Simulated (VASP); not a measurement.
Write the native input for VASP 6.6.1 that does the following.

| Property | Result |
| --- | --- |
| Task | single point |
| Functional | PBE |
| Potentials or basis | VASP PAW PBE potentials, release 64 (Sn_d, O, Se) |
| Cutoff | 520 eV |
| k mesh | 6 × 6 × 1 |
| Occupations | fermi-dirac, width 0.02 eV |
| Spin | no spin polarisation |
| Dipole correction | yes |
| Further INCAR settings | ALGO = Normal; EDIFF = 1e-06; NBANDS = 20; NELMDL = -8 |

The structure of SnSeO lies in POSCAR:

```
SnSeO
1.0
    3.4132070511      0.0000000000      0.0000000000
   -1.7066035255      2.9559240146      0.0000000000
    0.0000000000      0.0000000000     29.7091691608
Sn O Se
1 1 1
Direct
    0.3333333333      0.6666666667      0.3123265743
    0.6666666667      0.3333333333      0.3466445678
    0.6666666667      0.3333333333      0.2498391937
```

One way to write it, as run:

INCAR

```
PREC = Accurate
ENCUT = 520
EDIFF = 1E-6
ISMEAR = -1
SIGMA = 0.02
LREAL = F
LASPH = T
NELM = 120
ALGO = Normal
ISIF = 2
LWAVE = F
LCHARG = F
LDIPOL = T
IDIPOL = 3
DIPOL = 0.5 0.5 0.303
GGA = PE
NBANDS = 20
GGA_COMPAT = F
NELMDL = -8
```

KPOINTS

```
Automatic mesh
0
Gamma
  6 6 1
```

Potentials or basis: VASP PAW PBE potentials, release 64 (Sn_d, O, Se).

The run is started by

```sh
$ cat potpaw_PBE.64/Sn_d/POTCAR potpaw_PBE.64/O/POTCAR potpaw_PBE.64/Se/POTCAR > POTCAR
$ mpirun -np 1 vasp_std > vasp.out
```

It gave:

```yaml
Largest_force: 0.574 eV/Å
Band_gap_on_the_k_mesh: zero (bands 13 and 14 overlap by 0.41 eV)
```

Caveat: spin-orbit coupling is left out, which moves the levels of the heavy elements.

Run time: 49 s on 1 thread of Intel(R) Xeon(R) 6975P-C (Granite Rapids) (shared host), peak memory 0.42 GiB.
